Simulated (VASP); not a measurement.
A run of VASP 6.6.1:

File INCAR:

```
ALGO = Fast
EDIFF = 1E-6
ENCUT = 520
GGA = PE
ISIF = 2
ISMEAR = 0
ISYM = 0
LASPH = True
LCHARG = True
LELF = True
LREAL = False
LVHAR = True
LWAVE = False
NBANDS = 24
NELM = 80
PREC = Accurate
SIGMA = 0.1
```

File KPOINTS:

```
Automatic mesh
0
Gamma
  12 12 8
  0.5 0.5 0.5
```

The input POSCAR:

```
TaN
1.0
    3.0500010905      0.0000000000      0.0000000000
   -1.5250005453      2.6413784260      0.0000000000
    0.0000000000      0.0000000000      4.9400000000
Ta N
2 2
Direct
    0.3333333333      0.6666666667      0.0000000000
    0.6666666667      0.3333333333      0.5000000000
    0.3333333333      0.6666666667      0.3850000000
    0.6666666667      0.3333333333      0.8850000000
```

Potentials or basis: VASP PAW PBE potentials, release 64 (Ta_pv, N).

Run with:

```bash
$ cat potpaw_PBE.64/Ta_pv/POTCAR potpaw_PBE.64/N/POTCAR > POTCAR
$ mpirun -np 1 vasp_std > vasp.out
```

Hardware: 1 thread of Oxide Virtual Turin-like Processor (shared host).

Estimate the wall time of this run.

Wall time 22 min on 1 thread of Oxide Virtual Turin-like Processor, with other jobs on the host, peak memory 1.3 GiB. Counts: scf iterations 15, k points 1728.
